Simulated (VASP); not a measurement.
# TiB2 (P6/mmm) in VASP: a series of runs

The runs below take TiB2 through elastic constants, with PBEsol.

Program: VASP 6.6.1. These are calculated values, not measurements. Logs are shortened: lines on timing, memory, paths and dates and some standing lists are left out, and cuts for length are marked.

## Step 1: The cell of the first run

The structure is hexagonal, space group P6/mmm (No. 191). The conventional cell has a = 3.004 Å, b = 3.004 Å, c = 3.166 Å, α = 90.00°, β = 90.00°, γ = 120.00°. Within 3.2 Å of Ti (site symmetry 6/mmm) lie 12 B at 2.35 Å and 8 Ti at 3.00 to 3.17 Å. Within 2.4 Å of B (site symmetry -6m2) lie 3 B at 1.73 Å and 6 Ti at 2.35 Å.

## Step 2: Elastic constants, PBEsol

INCAR

```
  ALGO = Normal
  EDIFF = 1E-8
  ENCUT = 600
  GGA = PS
  IBRION = 6
  ISIF = 3
  ISMEAR = -1
  LASPH = True
  LCHARG = True
  LREAL = False
  LWAVE = False
  NELM = 80
  NFREE = 2
  NSW = 1
  POTIM = 0.015
  PREC = Accurate
  SIGMA = 0.05
```

KPOINTS

```
k-points
0
Gamma
  16 16 14
```

POSCAR

```
TiB2
1.0
    3.0043428618      0.0000000000      0.0000000000
   -1.5021714309      2.6018372400      0.0000000000
    0.0000000000      0.0000000000      3.1656440639
Ti B
1 2
Direct
    0.0000000000      0.0000000000      0.0000000000
    0.3333333333      0.6666666667      0.5000000000
    0.6666666667      0.3333333333      0.5000000000
```

Potentials or basis: VASP PAW PBE potentials, release 64 (Ti_sv, B).

Command:

```sh
> cat potpaw_PBE.64/Ti_sv/POTCAR potpaw_PBE.64/B/POTCAR > POTCAR
> mpirun -np 1 vasp_std > vasp.out
```

OUTCAR:

```text
EDIFF = 1E-8
   ENCUT = 600
   GGA = PS
   IBRION = 6
   ISIF = 3
   ISMEAR = -1
   LASPH = True
   LREAL = False
   NELM = 80
   NFREE = 2
   NSW = 1
   POTIM = 0.015
   PREC = Accurate

 ion  position               nearest neighbor table
   1  0.000  0.000  0.000-   2 2.35   3 2.35   2 2.35   3 2.35   3 2.35   3 2.35   2 2.35   2 2.35
                             3 2.35   3 2.35   2 2.35   2 2.35
   2  0.333  0.667  0.500-   3 1.73   3 1.73   3 1.73   1 2.35   1 2.35   1 2.35   1 2.35   1 2.35
                             1 2.35
   3  0.667  0.333  0.500-   2 1.73   2 1.73   2 1.73   1 2.35   1 2.35   1 2.35   1 2.35   1 2.35
                             1 2.35

  LATTYP: Found a hexagonal cell.
 ALAT       =     3.0043428618
 C/A-ratio  =     1.0536893456

  Lattice vectors:

 A1 = (   3.0043428618,   0.0000000000,   0.0000000000)
 A2 = (  -1.5021714309,   2.6018372400,   0.0000000000)
 A3 = (   0.0000000000,   0.0000000000,   3.1656440639)

Analysis of symmetry for initial positions (statically):
=====================================================================
 Subroutine PRICEL returns:
 Original cell was already a primitive cell.

 Routine SETGRP: Setting up the symmetry group for a
 hexagonal supercell.

 Subroutine GETGRP returns: Found 24 space group operations
 (whereof 24 operations were pure point group operations)
 out of a pool of 24 trial point group operations.

The static configuration has the point symmetry D_6h.

Analysis of symmetry for dynamics (positions and initial velocities):
=====================================================================
 Subroutine PRICEL returns:
 Original cell was already a primitive cell.

 Routine SETGRP: Setting up the symmetry group for a
 hexagonal supercell.

 Subroutine GETGRP returns: Found 24 space group operations
 (whereof 24 operations were pure point group operations)
 out of a pool of 24 trial point group operations.

[... 724 lines left out ...]
      1     -46.2328      2.00000
      2     -22.7744      2.00000
      3     -22.6806      2.00000
      4     -22.5688      2.00000
      5      -0.7307      2.00000
      6       3.5458      2.00000
      7       5.0886      2.00000
      8       7.3814      2.00000
      9       9.9190      1.99928
     10      10.5939      0.00763
     11      11.6706      0.00000
     12      13.5646      0.00000
     13      15.7878      0.00000

 [... further k-points ...]
[... 5 lines left out ...]
  --------------------------------------------------------------------------------------
  -------------------------------------------------------------------------------------
  Total        0.6748100      0.6748100      0.6566655      0.0000000      0.0000000      0.0000000
  in kB       43.6918433     43.6918433     42.5170445      0.0000000      0.0000000      0.0000000
  external PRESSURE =      43.3002437 kB  Pullay stress =       0.0000000 kB
[... 18 lines left out ...]
  FREE ENERGIE OF THE ION-ELECTRON SYSTEM (eV)
  ---------------------------------------------------
  free  energy   TOTEN  =       -25.7899838663 eV

  energy  without entropy=      -25.7878312781  energy(sigma->0) =      -25.78890757

 INTERNAL STRAIN TENSORS FROM STRAINED CELLS
 ============================================

 INTERNAL STRAIN TENSOR FOR ION    1 for displacements in x,y,z  (eV/Angst):
          X           Y           Z          XY          YZ          ZX
  --------------------------------------------------------------------------------
  x     0.00000    -0.00000    -0.00000     0.00000     0.00000    -0.00000
  y     0.00000     0.00000    -0.00000     0.00000     0.00000     0.00000
  z     0.00000     0.00000    -0.00000     0.00000     0.00000     0.00000

 INTERNAL STRAIN TENSORS FROM DISPLACED ATOMS
 ============================================

 INTERNAL STRAIN TENSOR FOR ION    1 for displacements in x,y,z  (eV/Angst):
          X           Y           Z          XY          YZ          ZX
  --------------------------------------------------------------------------------
  x     0.00000     0.00000     0.00000     0.00000     0.00000     0.00000
  y     0.00000     0.00000     0.00000     0.00000     0.00000     0.00000
  z     0.00000     0.00000     0.00000     0.00000     0.00000     0.00000

 INTERNAL STRAIN TENSOR FOR ION    3 for displacements in x,y,z  (eV/Angst):
          X           Y           Z          XY          YZ          ZX
  --------------------------------------------------------------------------------
  x     0.00000     0.00000     0.00000     3.91763     0.00000     0.00000
  y     3.91763    -3.91763    -0.00000     0.00000     0.00000     0.00000
  z     0.00000     0.00000     0.00000     0.00000     0.00000     0.00000

 Eigenvectors and eigenvalues of the dynamical matrix
 ----------------------------------------------------

   1 f  =   27.776824 THz   174.526932 2PiTHz  926.535114 cm-1   114.875662 meV
             X         Y         Z           dx          dy          dz
      0.000000  0.000000  0.000000    -0.000000   -0.000000   -0.000000
     -0.000000  1.734558  1.582822    -0.000042   -0.707107   -0.000000
      1.502171  0.867279  1.582822     0.000042    0.707107    0.000000
[... 43 lines left out ...]
   9 f/i=    0.001790 THz     0.011248 2PiTHz    0.059712 cm-1     0.007403 meV
             X         Y         Z           dx          dy          dz
      0.000000  0.000000  0.000000    -0.000000   -0.000000   -0.829940
     -0.000000  1.734558  1.582822    -0.000000   -0.000000   -0.394462
      1.502171  0.867279  1.582822    -0.000000   -0.000000   -0.394462

--------------------------------------------------------------------------------------------------------

 ELASTIC MODULI CONTR FROM IONIC RELAXATION (kBar)
 Direction    XX          YY          ZZ          XY          YZ          ZX
 --------------------------------------------------------------------------------
 XX         -58.2327     58.2327      0.0000      0.0000      0.0000      0.0000
 YY          58.2327    -58.2327     -0.0000     -0.0000      0.0000      0.0000
 ZZ           0.0000     -0.0000     -0.0000     -0.0000      0.0000      0.0000
 XY           0.0000     -0.0000     -0.0000    -58.2327      0.0000      0.0000
 YZ           0.0000      0.0000      0.0000      0.0000      0.0000      0.0000
 ZX           0.0000      0.0000      0.0000      0.0000      0.0000      0.0000
 --------------------------------------------------------------------------------

 TOTAL ELASTIC MODULI (kBar)
 Direction    XX          YY          ZZ          XY          YZ          ZX
 --------------------------------------------------------------------------------
 XX        7063.9459    721.9441   1153.6357      0.0000      0.0000      0.0000
 YY         721.9441   7063.9459   1153.6357     -0.0000      0.0000      0.0000
 ZZ        1153.6357   1153.6357   4980.0468     -0.0000      0.0000      0.0000
 XY           0.0000     -0.0000      0.0000   3171.0009      0.0000     -0.0000
 YZ           0.0000      0.0000      0.0000      0.0000   2908.1550      0.0000
 ZX           0.0000      0.0000      0.0000     -0.0000      0.0000   2908.1546
 --------------------------------------------------------------------------------
```

stdout:

```text
POSCAR found type information on POSCAR TiB
 POSCAR found :  2 types and       3 ions
 scaLAPACK will be used
 -----------------------------------------------------------------------------
|                                                                             |
|                                                                             |
|     You enforced a specific xc type in the INCAR file but a different       |
|     I HOPE YOU KNOW WHAT YOU ARE DOING!                                     |
[... 40 lines left out ...]
 Finite differences progress:
 bond charge predicted
 Finite differences progress:
 bond charge predicted
 Finite differences progress:
 bond charge predicted
 Finite differences progress:
 bond charge predicted
 Finite differences progress:
 bond charge predicted
 Finite differences progress:
 bond charge predicted
 Finite differences progress:
```

It took 43 min on 1 thread of Oxide Virtual Turin-like, shared host; peak memory 0.79 GiB.

What came out:

```
Voigt bulk modulus            : 284 GPa
Highest phonon frequency at Γ : 927 cm⁻¹
```

Phonon frequencies in cm⁻¹ (negative: imaginary):
| q point | frequencies |
| --- | --- |
| (0.000, 0.000, 0.000) | 0 0 0 538 538 545 574 927 927 |

Elastic tensor in Voigt notation (GPa, in the Cartesian axes of the cell as first typed):
```
711  77 120   0   0   0
 77 711 120   0   0   0
120 120 502   0   0   0
  0   0   0 291   0   0
  0   0   0   0 291   0
  0   0   0   0   0 317
```

Clamped-ion elastic tensor (GPa):
```
717  71 120   0   0   0
 71 717 120   0   0   0
120 120 502   0   0   0
  0   0   0 291   0   0
  0   0   0   0 291   0
  0   0   0   0   0 323
```

On the elastic constants: the cell is under a pressure of 4.3 GPa, the mean of the first three numbers on the first "in kB" line of OUTCAR. That line isn't among those quoted here. By the convention of its IBRION = 6 tables, VASP leaves the pressure out of the nine constants of the upper-left block (C11, C12, …, C33). The slopes of stress against strain, which give the moduli and decide stability, include it. So 4.3 GPa was added to those nine, and the others, such as C44, are unchanged. That makes C11 711 GPa in place of 706, and the Voigt bulk modulus 284 GPa in place of 280. The table in the OUTCAR excerpt is as VASP printed it.

Caveat: the cell is under stress, which shifts elastic constants; the PAW data sets were made with another functional, which shifts forces and pressure a little.

## Step 3: Elastic constants, PBEsol

This run uses another cell than the first one, of 8.37 Å³/atom.

INCAR

```
PREC = Accurate
ENCUT = 600
EDIFF = 1E-8
ISMEAR = -1
SIGMA = 0.05
LREAL = F
LASPH = T
NELM = 100
ALGO = Normal
ISIF = 3
LWAVE = F
LCHARG = F
GGA = PS
NBANDS = 16
IBRION = 6
NFREE = 2
POTIM = 0.015
NSW = 1
```

KPOINTS

```
Automatic mesh
0
Gamma
  16 16 14
```

POSCAR

```
TiB2
1.0
    3.0172972367      0.0000000000      0.0000000000
   -1.5086486184      2.6130560578      0.0000000000
    0.0000000000      0.0000000000      3.1854065317
Ti B
1 2
Direct
    0.0000000000      0.0000000000      0.0000000000
    0.3333333333      0.6666666667      0.5000000000
    0.6666666667      0.3333333333      0.5000000000
```

Potentials or basis: VASP PAW PBE potentials, release 64 (Ti_sv, B).

Command:

```sh
> cat potpaw_PBE.64/Ti_sv/POTCAR potpaw_PBE.64/B/POTCAR > POTCAR
> mpirun -np 1 vasp_std > vasp.out
```

Run time: 73 min. Hardware: 1 thread of Oxide Virtual Turin-like, shared host; peak memory 0.88 GiB.

It converged, with:

- Voigt bulk modulus: 269 GPa
- Highest phonon frequency at Γ: 910 cm⁻¹

Phonon frequencies in cm⁻¹ (negative: imaginary):
```csv
q point,frequencies
"(0.000, 0.000, 0.000)",0 0 0 527 527 531 566 910 910
```

Elastic tensor in Voigt notation (GPa, in the Cartesian axes of the cell as first typed):
```
683  69 108   0   0   0
 69 683 108   0   0   0
108 108 480   0   0   0
  0   0   0 278   0   0
  0   0   0   0 278   0
  0   0   0   0   0 307
```

Clamped-ion elastic tensor (GPa):
```
689  63 108   0   0   0
 63 689 108   0   0   0
108 108 480   0   0   0
  0   0   0 278   0   0
  0   0   0   0 278   0
  0   0   0   0   0 313
```

On the elastic constants: here the cell is under a pressure of 0.29 GPa, so 0.29 GPa was added to the nine constants of the upper-left block (C11, C12, …, C33).

Caveat: the PAW data sets were made with another functional, which shifts forces and pressure a little.
